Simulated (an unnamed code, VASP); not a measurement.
## Two plane-wave programs on Fe

```
CELL_PARAMETERS angstrom
-1.47576 1.41460 1.25864
1.48217 -1.50353 1.35398
1.31568 1.34345 -1.34757
ATOMIC_POSITIONS crystal
Fe 0.00000 0.00000 0.00000
```

Alike in both runs: task single point; functional PBE; k mesh 8 × 8 × 8; occupations gaussian, width 0.1 eV; collinear spin.

|  | VASP | unnamed code |
| --- | --- | --- |
| version | VASP 6.6.1 | unnamed code |
| potentials or method | VASP PAW PBE potentials, release 64 (Fe), cutoff 520 eV | scalar-relativistic, plane waves, PAW |
| valence electrons in the cell | 8 | 16 |

|  | VASP | unnamed code | unnamed code less VASP |
| --- | --- | --- | --- |
| gap on the k mesh at the Fermi level (eV) | none | none | - |
| net moment per atom (μB) | 1.98 | 1.98 | -0.009 |
| size of the moment on the site where the two differ most (μB) | 1.96 | 1.98 | +0.018 |

Site moments also hang on the region over which each program counts them. A gap of «none» marks a metal or a gap that the smearing closes. With one functional, cell and mesh, what is left measures potentials, basis and numerics. VASP's potentials hold 8 valence electrons a cell and the unnamed code's 16, so a difference there can come from the potentials and not from the codes.

The k mesh is coarse, so the values compare programs but aren't converged.

Run times:

|  | VASP | unnamed code |
| --- | --- | --- |
| wall time | not given | 20 s |
| run on | 1 core | 1 thread |
| processor | Intel Xeon Platinum 8488C (Sapphire Rapids) | not recorded |
| launch command | `mpirun -np 1 vasp_std > vasp.out` | `dft run input.yaml --threads 1 --pin off --max-ram 1331MiB --backend cpu --events-out ev --progress --plain --runs-dir out` |

Each run was timed once on a host shared with other jobs, which can slow it. A time includes anything else that the run computed. The unnamed code was a development build.
